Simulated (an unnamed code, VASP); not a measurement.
One calculation of Y2HfF, two programs

File INCAR:

```
SYSTEM = Y2HfF
PREC = Accurate ; ENCUT = 600
EDIFF = 1E-6 ; ISMEAR = 0
SIGMA = 0.1 ; LREAL = .FALSE.
LASPH = .TRUE. ; NELM = 100
ALGO = Normal ; ISIF = 3
LWAVE = .FALSE. ; LCHARG = .FALSE.
GGA = PE ; IBRION = 2
NSW = 90 ; EDIFFG = -0.04
```

Contents of KPOINTS:

```
regular mesh
0
G
  4 4 2
  0 0 0
```

The input POSCAR:

```
Y2HfF
1.0
    4.2865744200      0.0000000000      0.0000000000
    0.0000000000      4.2865744200      0.0000000000
    0.0000000000      0.0000000000      8.3380183300
Y Hf F
4 2 2
Direct
    0.0000000000      0.5000000000      0.6452779200
    0.5000000000      0.0000000000      0.3547220800
    0.5000000000      0.5000000000      0.0000000000
    0.0000000000      0.0000000000      0.0000000000
    0.5000000000      0.0000000000      0.7047187700
    0.0000000000      0.5000000000      0.2952812300
    0.0000000000      0.5000000000      0.9010653500
    0.5000000000      0.0000000000      0.0989346500
```

Input for the unnamed code:

```yaml
crystal:
  lattice:
    - [4.28657442, 0.0, 0.0]
    - [0.0, 4.28657442, 0.0]
    - [0.0, 0.0, 8.33801833]
  atoms:
    - { symbol: "Y", position: [0.0, 0.5, 0.64527792] }
    - { symbol: "Y", position: [0.5, 0.0, 0.35472208] }
    - { symbol: "Y", position: [0.5, 0.5, 0.0] }
    - { symbol: "Y", position: [0.0, 0.0, 0.0] }
    - { symbol: Hf, position: [0.5, 0.0, 0.70471877] }
    - { symbol: Hf, position: [0.0, 0.5, 0.29528123] }
    - { symbol: F, position: [0.0, 0.5, 0.90106535] }
    - { symbol: F, position: [0.5, 0.0, 0.09893465] }
basis:
  ecutwfc: 420
kpoints:
  mp_grid: { grid: [4, 4, 2] }
hamiltonian:
  xc: pbe
scf:
  occupations: { method: gaussian, width: 0.1 }
  lower_state_search: "off"
output:
  forces: true
  stress: true
  eigenvalues: true
relax:
  adjacent_minimum: "off"
  f_tol: 0.04
  max_steps: 70
  cell: { stress_tol: 0.4 }
```

Change from the starting cell: species swapped into the CsAgCl2 type (P4/nmm, No. 129).

Alike in both runs: task relaxation of cell and atoms; functional PBE; k mesh 4 × 4 × 2; occupations gaussian, width 0.1 eV; no spin polarisation.

```csv
,VASP,unnamed code
version,VASP 6.6.1,unnamed code
potentials or method,"VASP PAW PBE potentials, release 64 (Y_sv, Hf_pv, F)","scalar-relativistic, plane waves, PAW"
plane-wave cutoff (eV),600,420
valence electrons in the cell,78,110
```

The unnamed code gave:

```
gap on the k mesh at the Fermi level, each at its own relaxed structure (eV)  : none
relaxed volume (Å³/atom)                                                      : 24.23
relaxed length of the cell vector where the two differ most in proportion (Å) : 8.709
```

**Question.** Which values does VASP return?

**Answer.** gap on the k mesh at the Fermi level, each at its own relaxed structure (eV): none; relaxed volume (Å³/atom): 24.11; relaxed length of the cell vector where the two differ most in proportion (Å): 8.661.

A gap of «none» marks a metal or a gap that the smearing closes. VASP's potentials hold 78 valence electrons a cell and the unnamed code's 110, so a difference there can come from the potentials and not from the codes.

The k mesh is coarse, so the values compare programs but aren't converged. Neither program's run includes spin-orbit coupling. Noted on VASP's run: the volume moved by over 15 %.

Time and hardware:

|  | unnamed code | VASP |
| --- | --- | --- |
| wall time | 54 s | not given |
| run on | 1 thread | 1 core |
| processor | AMD EPYC 9R45 (Zen 5) | AMD EPYC 9R45 (Zen 5) |
| launch command | `dft run input.yaml --threads 1 --pin off --max-ram 2560MiB --backend cpu --events-out ev --progress --plain --runs-dir out` | `mpirun -np 1 vasp_std > vasp.out` |

Each run was timed once on a host shared with other jobs, which can slow it. The unnamed code's time covers its whole relaxation, of 19 steps. The unnamed code was a development build.
